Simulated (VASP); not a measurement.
Crystal: GaOs4.

```
CELL_PARAMETERS angstrom
4.29720 0.00000 0.00000
0.00000 4.29720 0.00000
0.00000 0.00000 4.29720
ATOMIC_POSITIONS crystal
Ga 0.50000 0.50000 0.50000
Os 0.00000 0.00000 0.00000
Os 0.50000 0.50000 0.00000
Os 0.50000 0.00000 0.50000
Os 0.00000 0.50000 0.50000
```

The cell was generated, and may not be a known phase.

```yaml
Program: VASP 6.6.1
Task: relaxation of cell and atoms
Functional: PBE
Potentials_or_basis: VASP PAW PBE potentials, release 64 (Ga_d, Os)
Cutoff: 600 eV
k_mesh: 4 × 4 × 4
Occupations: gaussian, width 0.2 eV
Spin: no spin polarisation
```

At the start: pressure 20.0 GPa; volume 15.87 Å³/atom.

Question: How do energy, volume and symmetry change on relaxing?

Answer: Over 4 steps the energy falls by 75.6 meV/atom and the volume is 17.20 Å³/atom (+8.4 %); space group Pm-3m (No. 221, to 0.1 Å) before and after.

The path:
```tsv
step	energy change (eV)	largest force (eV/Å)	pressure (GPa)	volume (Å³)
1	0.0000	0.0000	19.95	79.35
2	1.3127	0.0000	-24.22	104.28
3	-0.3759	0.0000	-1.21	86.45
4	-0.3779	0.0000	-0.15	85.99
```

Final structure:
```xyz
5
Lattice="4.4139 0.0000 0.0000 0.0000 4.4139 0.0000 0.0000 0.0000 4.4139" Properties=species:S:1:pos:R:3 pbc="T T T"
Ga    2.2069    2.2069    2.2069
Os    0.0000    0.0000    0.0000
Os    2.2069    2.2069    0.0000
Os    2.2069    0.0000    2.2069
Os    0.0000    2.2069    2.2069
```

Caveat: the k points lie up to 0.36 Å⁻¹ apart in the final cell, too coarse for converged energies and pressures of a metal.

The PBE cell relaxation behind this (5 atoms in its input) took 2.1 min (wall time) on one MPI rank of Intel Xeon (Emerald Rapids). Launch command: `mpirun -np 1 vasp_std > vasp.out`. The host was shared with other jobs, which can slow a run.
